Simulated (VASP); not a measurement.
# Ge (I4_1/amd) in VASP: further runs

The runs below take Ge through single point, with PBE.

Program: VASP 6.6.1. These are calculated values, not measurements. Logs are shortened: lines on timing, memory, paths and dates and some standing lists are left out, and cuts for length are marked.

## 1. The cell of the first run

It takes space group I4_1/amd (No. 141, tetragonal). Conventional cell: a = 4.154 Å, b = 4.154 Å, c = 5.691 Å, α = 90.00°, β = 90.00°, γ = 90.00°. Ge (site symmetry -4m2) has 4 Ge at 2.52 Å within 3.3 Å.

## 2. Single point, PBE (biaxial strain in the a-b plane: +2.0 %)

Input file INCAR:

```
SYSTEM = Ge
PREC = Accurate ; ENCUT = 520
EDIFF = 1E-6 ; ISMEAR = 0
SIGMA = 0.1 ; LREAL = .FALSE.
LASPH = .TRUE. ; NELM = 60
ALGO = Normal ; ISIF = 2
LWAVE = .FALSE. ; LCHARG = .FALSE.
GGA = PE ; NBANDS = 36
```

Input file KPOINTS:

```
Automatic mesh
0
G
  14 14 10
  0 0 0
```

Input file POSCAR:

```
Ge
1.0
    2.9374121747      2.9374121747      0.0000000000
   -2.9374121747      2.9374121747      0.0000000000
    0.0000000000      0.0000000000      5.6905161345
Ge
4
Direct
    0.5000000000      0.5000000000      0.5000000000
    0.5000000000      0.0000000000      0.2500000000
    0.0000000000      0.0000000000      0.0000000000
    0.0000000000      0.5000000000      0.7500000000
```

Potentials or basis: VASP PAW PBE potentials, release 64 (Ge_d).

On the command line:

```
cat potpaw_PBE.64/Ge_d/POTCAR > POTCAR
mpirun -np 1 vasp_std > vasp.out
```

OUTCAR:

```text
SYSTEM = Ge
   PREC = Accurate
   ENCUT = 520
   EDIFF = 1E-6
   ISMEAR = 0
   LREAL = .FALSE.
   LASPH = .TRUE.
   NELM = 60
   ISIF = 2
   GGA = PE

 ion  position               nearest neighbor table
   1  0.500  0.500  0.500-   2 2.52   4 2.52   2 2.52   4 2.52
   2  0.500  0.000  0.250-   1 2.52   3 2.52   1 2.52   3 2.52
   3  0.000  0.000  0.000-   2 2.52   4 2.52   4 2.52   2 2.52
   4  0.000  0.500  0.750-   1 2.52   3 2.52   3 2.52   1 2.52

  LATTYP: Found a simple tetragonal cell.
 ALAT       =     4.1541281357
 C/A-ratio  =     1.3698460781

  Lattice vectors:

 A1 = (   2.9374121747,   2.9374121747,   0.0000000000)
 A2 = (  -2.9374121747,   2.9374121747,   0.0000000000)
 A3 = (   0.0000000000,   0.0000000000,   5.6905161345)

Analysis of symmetry for initial positions (statically):
=====================================================================
 Subroutine PRICEL returns following result:

  LATTYP: Found a body centered tetragonal cell.
 ALAT       =     4.1541281357
 C/A-ratio  =     1.3698460781

  Lattice vectors:

 A1 = (   0.0000000000,  -2.9374121747,  -2.8452580673)
 A2 = (   0.0000000000,   2.9374121747,  -2.8452580672)
 A3 = (   2.9374121747,   0.0000000000,   2.8452580673)

   2 primitive cells build up your supercell.

 Routine SETGRP: Setting up the symmetry group for a
 simple tetragonal supercell.

 Subroutine GETGRP returns: Found 16 space group operations
 (whereof  8 operations were pure point group operations)
 out of a pool of 16 trial point group operations.

The static configuration has the point symmetry D_2d.
 The point group associated with its full space group is D_4h.

Analysis of symmetry for dynamics (positions and initial velocities):
=====================================================================
 Subroutine PRICEL returns following result:

  LATTYP: Found a body centered tetragonal cell.
 ALAT       =     4.1541281357
 C/A-ratio  =     1.3698460781

  Lattice vectors:

 A1 = (   0.0000000000,  -2.9374121747,  -2.8452580673)
 A2 = (   0.0000000000,   2.9374121747,  -2.8452580672)
 A3 = (   2.9374121747,   0.0000000000,   2.8452580673)

   2 primitive cells build up your supercell.

 Routine SETGRP: Setting up the symmetry group for a
 simple tetragonal supercell.

 Subroutine GETGRP returns: Found 16 space group operations
 (whereof  8 operations were pure point group operations)
 out of a pool of 16 trial point group operations.

The dynamic configuration has the point symmetry D_2d.
 The point group associated with its full space group is D_4h.

 Subroutine INISYM returns: Found 16 space group operations
 (whereof  8 operations are pure point group operations),
 and found     2 'primitive' translations

----------------------------------------------------------------------------------------

                                     Primitive cell

  volume of cell :      49.1000

  direct lattice vectors                    reciprocal lattice vectors
     0.000000000 -2.937412175 -2.845258067     0.170217855 -0.170217855 -0.175730984
     0.000000000  2.937412175 -2.845258067     0.170217855  0.170217855 -0.175730984
     2.937412175  0.000000000  2.845258067     0.340435710  0.000000000  0.000000000

  length of vectors
     4.089484534  4.089484534  4.089484534     0.298042975  0.298042975  0.340435710

  position of ions in fractional coordinates (direct lattice)
     0.000000000  0.000000000  0.000000000
     0.750000000  0.250000000  0.500000000

  ion indices of the primitive-cell ions
   primitive index   ion index
                 1           1
                 2           2

----------------------------------------------------------------------------------------

 KPOINTS: Automatic mesh

Automatic generation of k-mesh.
 Grid dimensions read from file:
 generate k-points for:   14   14   10

 Generating k-lattice:

  Cartesian coordinates                     Fractional coordinates (reciprocal lattice)
     0.012158418  0.012158418  0.000000000     0.071428571  0.000000000  0.000000000
    -0.012158418  0.012158418  0.000000000     0.000000000  0.071428571  0.000000000
     0.000000000  0.000000000  0.017573098     0.000000000  0.000000000  0.100000000

  Length of vectors
     0.017194600  0.017194600  0.017573098

  Shift w.r.t. Gamma in fractional coordinates (k-lattice)
     0.000000000  0.000000000  0.000000000

 Subroutine IBZKPT returns following result:
 ===========================================

 Found    216 irreducible k-points:

 Following reciprocal coordinates:
            Coordinates               Weight
  0.000000  0.000000  0.000000      1.000000
  0.071429  0.000000  0.000000      4.000000
  0.142857  0.000000  0.000000      4.000000
  0.214286  0.000000  0.000000      4.000000
  0.285714  0.000000  0.000000      4.000000
  0.357143  0.000000  0.000000      4.000000
[... 16 lines left out ...]
  0.285714  0.214286  0.000000      8.000000
  0.357143  0.214286  0.000000      8.000000
 [... further k-points ...]
   k-points           NKPTS =    216   k-points in BZ     NKDIM =    216   number of bands    NBANDS=     36
   number of dos      NEDOS =    301   number of ions     NIONS =      4
   total plane-waves  NPLWV =  43008
   dimension x,y,z NGX =    32 NGY =   32 NGZ =   42
   dimension x,y,z NGXF=    64 NGYF=   64 NGZF=   84
   ions per type =               4
   NGX,Y,Z   is equivalent  to a cutoff of  12.81, 12.81, 12.27 a.u.
   NGXF,Y,Z  is equivalent  to a cutoff of  25.61, 25.61, 24.54 a.u.
 SYSTEM =  Ge
   PREC   = accura    normal or accurate (medium, high low for compatibility)
   ISTART =      0    job   : 0-new  1-cont  2-samecut
   ICHARG =      2    charge: 1-file 2-atom 10-const
   ISPIN  =      1    spin polarized calculation?
   LNONCOLLINEAR =      F non collinear calculations
   LSORBIT =      F    spin-orbit coupling
   LASPH  =      T    aspherical Exc in radial PAW
   ENCUT  =  520.0 eV  38.22 Ry    6.18 a.u.   7.72  7.72 10.58*2*pi/ulx,y,z
   NELM   =     60;   NELMIN=  2; NELMDL= -5     # of ELM steps
   EDIFF  = 0.1E-05   stopping-criterion for ELM
   LREAL  =      F    real-space projection
   EDIFFG = 0.1E-04   stopping-criterion for IOM
   NSW    =      0    number of steps for IOM
   IBRION =     -1    ionic relax: 0-MD 1-quasi-New 2-CG
   NFREE  =      0    steps in history (QN), initial steepest desc. (CG)
   ISIF   =      2    stress and relaxation
   ISYM   =      2    0-nonsym 1-usesym 2-fastsym
   POTIM  = 0.5000    time-step for ionic-motion
   TEBEG  =    0.0;   TEEND  =   0.0 temperature during run
   PSTRESS=    0.0 pullay stress
   NELECT =      56.0000    total number of electrons
   NUPDOWN=      -1.0000    fix difference up-down
   EMIN   =  10.00;   EMAX   =-10.00  energy-range for DOS
   EFERMI =   0.00;   METHOD = LEGACY
   ISMEAR =     0;   SIGMA  =   0.10  broadening in eV -4-tet -1-fermi 0-gaus
   EFERMI_NEDOS =   21; number of points for ismear=-14 and -15
   IALGO  =     38    algorithm
   IMIX   =      4    mixing-type and parameters
     AMIX     =   0.40;   BMIX     =  1.00
     AMIX_MAG =   1.60;   BMIX_MAG =  1.00
  volume/ion in A,a.u.               =      24.55       165.67
  Fermi-wavevector in a.u.,A,eV,Ry     =   1.357585  2.565464 25.076041  1.843037
  Thomas-Fermi vector in A             =   2.484491
   LORBIT       =      0    0 simple, 1 ext, 2 COOP (PROOUT), +10 PAW based schemes
   GGA     = PE    functional components
   LHFCALC =     F    Hartree Fock is set to
   AEXX    =    0.0000 exact exchange contribution
   IVDW    =     0    specifies the selected vdW correction
   LEPSILON=     F    determine dielectric tensor
   LRPA    =     F    only Hartree local field effects (RPA)
 non-spin polarized calculation
 Gauss-broadening in eV      SIGMA  =   0.10
  energy-cutoff  :      520.00
  volume of cell :       98.20
 maximum number of plane-waves:      2664
 NGX is ok and might be reduce to    32

 number of electron      56.0000061 magnetization

 Free energy of the ion-electron system (eV)
  ---------------------------------------------------
  ext. energy  EPLUGINS =         0.00000000
  ---------------------------------------------------
  free energy    TOTEN  =       -18.04974297 eV

  energy without entropy =      -18.04890862  energy(sigma->0) =      -18.04932580

 E-fermi :   4.2212     XC(G=0):  -9.5479

 val. band max:        4.1943493883   @ k =   0.0714   0.0000   0.0000
 cond. band min:       4.2601214619   @ k =   0.4286   0.0000   0.4000
 fundamental gap:      0.0657720736
 Fermi energy:         4.2211625810

 k-point     1 :       0.0000    0.0000    0.0000
  band No.  band energies     occupation
      1     -20.5066      2.00000
      2     -20.5066      2.00000
      3     -20.4864      2.00000
      4     -20.4810      2.00000
      5     -20.4810      2.00000
      6     -20.4529      2.00000
[... 28 lines left out ...]
     35      10.4686      0.00000
     36      13.1332      0.00000

 k-point     2 :       0.0714    0.0000    0.0000
  band No.  band energies     occupation
      1     -20.5093      2.00000
      2     -20.5067      2.00000
      3     -20.4873      2.00000
      4     -20.4833      2.00000
      5     -20.4815      2.00000
      6     -20.4501      2.00000
[... 28 lines left out ...]
     35      10.6783      0.00000
     36      12.8013      0.00000

 k-point     3 :       0.1429    0.0000    0.0000
  band No.  band energies     occupation
      1     -20.5152      2.00000
      2     -20.5069      2.00000
      3     -20.4898      2.00000
      4     -20.4883      2.00000
      5     -20.4819      2.00000
      6     -20.4450      2.00000
[... 28 lines left out ...]
     35      11.2404      0.00000
     36      12.1489      0.00000
[... 742 lines left out ...]
 k-point    23 :       0.2857    0.2143    0.0000
  band No.  band energies     occupation
      1     -20.5222      2.00000
      2     -20.5182      2.00000
      3     -20.5022      2.00000
      4     -20.4987      2.00000
      5     -20.4855      2.00000
      6     -20.4255      2.00000
[... 28 lines left out ...]
     35       9.3319      0.00000
     36       9.9354      0.00000

 k-point    24 :       0.3571    0.2143    0.0000
  band No.  band energies     occupation
      1     -20.5226      2.00000
      2     -20.5165      2.00000
      3     -20.5068      2.00000
      4     -20.5037      2.00000
      5     -20.4780      2.00000
      6     -20.4246      2.00000
[... 28 lines left out ...]
     35      10.2849      0.00000
     36      10.4852      0.00000

 [... further k-points ...]
[... 5 lines left out ...]
  --------------------------------------------------------------------------------------
  -------------------------------------------------------------------------------------
  Total       -1.3316080     -1.3316080     -0.1246970      0.0000000      0.0000000      0.0000000
  in kB      -21.7257888    -21.7257888     -2.0344887      0.0000000      0.0000000      0.0000000
  external PRESSURE =     -15.1620221 kB  Pullay stress =       0.0000000 kB

 VOLUME and BASIS-vectors are now :
 -----------------------------------------------------------------------------
  energy-cutoff  :      520.00
  volume of cell :       98.20
      direct lattice vectors                 reciprocal lattice vectors
     2.937412175  2.937412175  0.000000000     0.170217855  0.170217855  0.000000000
    -2.937412175  2.937412175  0.000000000    -0.170217855  0.170217855  0.000000000
     0.000000000  0.000000000  5.690516135     0.000000000  0.000000000  0.175730984

 POSITION                                       TOTAL-FORCE (eV/Angst)
 -----------------------------------------------------------------------------------
      0.00000      2.93741      2.84526        -0.000000     -0.000000     -0.000000
      1.46871      1.46871      1.42263         0.000000      0.000000      0.000000
      0.00000      0.00000      0.00000        -0.000000     -0.000000     -0.000000
     -1.46871      1.46871      4.26789         0.000000      0.000000     -0.000000
 -----------------------------------------------------------------------------------
    total drift:                               -0.000000      0.000000     -0.000000

  FREE ENERGIE OF THE ION-ELECTRON SYSTEM (eV)
  ---------------------------------------------------
  free  energy   TOTEN  =       -18.0497429745 eV

  energy  without entropy=      -18.0489086213  energy(sigma->0) =      -18.04932580
```

It took 4.5 min on 1 thread of Intel Xeon 6975P-C (Granite Rapids), shared host; peak memory 0.58 GiB.

Results:

```yaml
Free_energy: -18.0497 eV
Pressure: -1.5 GPa
Band_gap_on_the_k_mesh: zero (bands 28 and 29 overlap by 0.02 eV)
```

Levels at points of the mesh, in eV from the Fermi level:
```csv
k point,band 26,band 27,band 28,band 29,band 30,band 31
"(0.00, 0.00, 0.00)",-0.68,-0.06,-0.06,0.16,0.71,0.71
"(0.50, 0.00, 0.00)",-3.39,-1.50,-1.50,1.67,1.67,4.64
"(0.50, 0.50, 0.00)",-2.72,-2.72,-2.72,0.94,0.94,0.94
"(0.00, 0.00, 0.50)",-1.94,-1.94,-1.94,0.92,0.92,2.57
"(0.50, 0.00, 0.50)",-1.40,-1.14,-1.14,-0.05,-0.05,3.63
"(0.50, 0.50, 0.50)",-3.52,-3.52,-3.52,4.26,4.26,4.26
```

Caveat: the cell differs from its parent crystal (biaxial strain in the a-b plane: +2.0 %); semilocal functionals underestimate gaps, and a narrow one can read as zero.

## 3. Single point, PBE (biaxial strain in the a-b plane: +4.0 %, then relaxed in part)

Input file INCAR:

```
  PREC = Accurate
  ENCUT = 520
  EDIFF = 1E-6
  ISMEAR = 0
  SIGMA = 0.1
  LREAL = False
  LASPH = True
  NELM = 100
  ALGO = Normal
  ISIF = 2
  LWAVE = False
  LCHARG = False
  GGA = PE
  NBANDS = 36
```

Input file KPOINTS:

```
regular mesh
0
Gamma
  14 14 10
```

Input file POSCAR:

```
Ge
1.0
    2.9950084919      2.9950084919      0.0000000000
   -2.9950084919      2.9950084919      0.0000000000
    0.0000000000      0.0000000000      5.5951453966
Ge
4
Direct
    0.5000000000      0.5000000000      0.5000000000
    0.5000000000      0.0000000000      0.2500000000
    0.0000000000      0.0000000000      0.0000000000
    0.0000000000      0.5000000000      0.7500000000
```

Potentials or basis: VASP PAW PBE potentials, release 64 (Ge_d).

On the command line:

```
cat potpaw_PBE.64/Ge_d/POTCAR > POTCAR
mpirun -np 1 vasp_std > vasp.out
```

It took 4 min on 1 thread of Intel Xeon 6975P-C (Granite Rapids), shared host; peak memory 0.59 GiB.

It converged, with:

```
Free energy            : -17.9785 eV
Pressure               : -2.6 GPa
Band gap on the k mesh : zero (bands 28 and 29 overlap by 0.28 eV)
```

Stress tensor (GPa, compression positive):
```
-3.86  0.00  0.00
 0.00 -3.86  0.00
 0.00  0.00 -0.04
```

Levels at points of the mesh, in eV from the Fermi level:
```tsv
k point	band 24	band 25	band 26	band 27	band 28	band 29	band 30	band 31	band 32	band 33
(0.00, 0.00, 0.00)	-2.99	-2.99	-0.90	-0.14	-0.14	0.32	0.57	0.57	2.31	2.65
(0.50, 0.00, 0.00)	-6.26	-3.19	-3.19	-1.61	-1.61	1.47	1.47	4.63	4.63	5.03
(0.50, 0.50, 0.00)	-8.60	-2.56	-2.56	-2.56	-2.56	1.04	1.04	1.04	1.04	8.46
(0.00, 0.00, 0.50)	-4.59	-1.99	-1.99	-1.99	-1.99	0.73	0.73	2.55	2.55	5.48
(0.50, 0.00, 0.50)	-7.16	-1.50	-1.50	-0.98	-0.98	-0.16	-0.16	3.52	3.52	3.93
(0.50, 0.50, 0.50)	-8.51	-3.43	-3.43	-3.43	-3.43	4.42	4.42	4.42	4.42	5.12
```

Caveat: the cell differs from its parent crystal (biaxial strain in the a-b plane: +4.0 %, then relaxed in part); semilocal functionals underestimate gaps, and a narrow one can read as zero.

The gap in the log of VASP goes by the Fermi energy; the results here count the filled bands.